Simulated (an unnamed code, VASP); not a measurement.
BN: VASP beside the unnamed code

File INCAR:

```
SYSTEM = BN
PREC = Accurate
ENCUT = 520
EDIFF = 1E-6
ISMEAR = 0
SIGMA = 0.02
LREAL = .False.
LASPH = .True.
NELM = 120
ALGO = Normal
ISIF = 2
LWAVE = .False.
LCHARG = .False.
LDIPOL = .True.
IDIPOL = 3
DIPOL = 0.5 0.5 0.500
GGA = CA
NBANDS = 11
GGA_COMPAT = .False.
NELMDL = -8
```

KPOINTS

```
Automatic mesh
0
Gamma
  12 12 1
  0 0 0
```

The input POSCAR:

```
BN
1.0
    2.3010000000      0.0000000000      0.0000000000
   -1.1505000000      1.9927244541      0.0000000000
    0.0000000000      0.0000000000     28.0000000000
B N
1 1
Direct
    0.3333333333      0.6666666667      0.5000000000
    0.6666666667      0.3333333333      0.5000000000
```

Input for the unnamed code:

```yaml
crystal:
  lattice:
    - [2.301, 0.0, 0.0]
    - [-1.1505, 1.9927244541, 0.0]
    - [0.0, 0.0, 28.0]
  atoms:
    - { symbol: B, position: [0.3333333333, 0.6666666667, 0.5] }
    - { symbol: "N", position: [0.6666666667, 0.3333333333, 0.5] }
  periodic: [true, true, false]
basis:
  ecutwfc: 420
kpoints:
  mp_grid: { grid: [12, 12, 1] }
hamiltonian:
  xc: lda
scf:
  occupations: { method: gaussian, width: 0.02 }
output:
  forces: true
  stress: true
  eigenvalues: true
  write_density: true
  write_potential: true
  elf: true
  volumetric_format: npy
```

Alike in both runs: task single point; functional LDA; k mesh 12 × 12 × 1; occupations gaussian, width 0.02 eV; no spin polarisation.

|  | VASP | unnamed code |
| --- | --- | --- |
| version | VASP 6.6.1 | unnamed code |
| potentials or method | VASP PAW LDA potentials, release 64 (B, N), cutoff 520 eV | scalar-relativistic, plane waves, PAW |
| valence electrons in the cell | 8 | 8 |

```csv
,VASP,unnamed code,unnamed code less VASP
gap on the k mesh at the Fermi level (eV),4.43,4.45,+0.013
least direct gap on the mesh (eV),5.16,5.18,+0.015
```

LDA's correlation is that of Perdew and Zunger in VASP and of Perdew and Wang (1992) in the unnamed code. The unnamed code's warnings: xc potential rough in thin density.

Cost of the runs:

- unnamed code: 2.1 s of wall time on 1 thread of an Intel Xeon 6975P-C (Granite Rapids), started by `dft run input.yaml --threads 1 --pin off --max-ram 3072MiB --backend cpu --events-out ev --progress --plain --runs-dir out`.

Each time is that of a single run on a shared host, so it is rough. A run may also have computed things that aren't shown. The unnamed code was a development build. These times show the scale of the cost.
